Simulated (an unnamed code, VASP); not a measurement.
**P in VASP and in the unnamed code**

File INCAR:

```
ALGO     = Normal         # electronic algorithm
EDIFF    = 1E-6           # SCF threshold, eV
EDIFFG   = -0.01          # ionic threshold
ENCUT    = 600            # plane-wave cutoff, eV
GGA      = PE             # functional
IBRION   = 2              # ionic algorithm
ISIF     = 3              # what is computed and relaxed
ISMEAR   = -1             # smearing method
IVDW     = 13             # dispersion correction
LASPH    = True           # aspherical terms in the spheres
LCHARG   = False          # write CHGCAR
LREAL    = False          # projectors in reciprocal space
LWAVE    = False          # write WAVECAR
NELM     = 100            # most SCF steps
NSW      = 60             # ionic steps
PREC     = Accurate       # precision mode
SIGMA    = 0.05           # smearing width, eV
```

The input KPOINTS:

```
k-points
0
Gamma
  8 8 6
```

The input POSCAR:

```
P
1.0
    1.6477431241     -5.4650377251      0.0000000000
    1.6477431241      5.4650377251      0.0000000000
    0.0000000000      0.0000000000      4.5436355900
P
4
Direct
    0.9041431300      0.0958568700      0.5888151700
    0.0958568700      0.9041431300      0.4111848300
    0.5958568700      0.4041431300      0.0888151700
    0.4041431300      0.5958568700      0.9111848300
```

input.yaml

```yaml
crystal:
  lattice:
    - [1.6477431241, -5.4650377251, 0.0]
    - [1.6477431241, 5.4650377251, 0.0]
    - [0.0, 0.0, 4.54363559]
  atoms:
    - { symbol: P, position: [0.90414313, 0.09585687, 0.58881517] }
    - { symbol: P, position: [0.09585687, 0.90414313, 0.41118483] }
    - { symbol: P, position: [0.59585687, 0.40414313, 0.08881517] }
    - { symbol: P, position: [0.40414313, 0.59585687, 0.91118483] }
hamiltonian:
  xc: pbe
  pseudopotentials: { kind: paw }
  dispersion: d4
kpoints:
  mp_grid: { grid: [8, 8, 6] }
scf:
  occupations: { method: fermi_dirac, width: 0.05 }
output:
  forces: true
  stress: true
relax:
  f_tol: 0.01
  max_steps: 40
  cell: { stress_tol: 0.05 }
```

Alike in both runs: task relaxation of cell and atoms; functional PBE; dispersion D4; k mesh 8 × 8 × 6; occupations fermi-dirac, width 0.05 eV; no spin polarisation.

|  | VASP | unnamed code |
| --- | --- | --- |
| version | VASP 6.6.1 | unnamed code |
| potentials or method | VASP PAW PBE potentials, release 64 (P) | unnamed-code PAW |
| plane-wave cutoff (eV) | 600 | 420 |
| valence electrons in the cell | 20 | 20 |

VASP gave:

- relaxed volume (Å³/atom): 17.76
- relaxed length of the cell vector where the two differ most in proportion (Å): 4.203

What did the unnamed code give for the same quantities?

Relaxed volume (Å³/atom): 17.69; relaxed length of the cell vector where the two differ most in proportion (Å): 4.180.

Noted on the unnamed code's run: the plane-wave basis is chosen anew once the cell has moved, so the energies of steps on either side of that aren't comparable.

Cost of the runs:

- unnamed code: 49 s of wall time on 2 threads of an Intel Xeon at 2.5 GHz (Skylake/Cascade Lake), started by `dft run input.yaml --threads 2 --pin off --max-ram 5632MiB --backend cpu --events-out ev --progress --plain --runs-dir out`.

Each run was timed once on a host shared with other jobs, which can slow it. The unnamed code's time covers its whole relaxation, of 9 steps. The unnamed code was a development build.
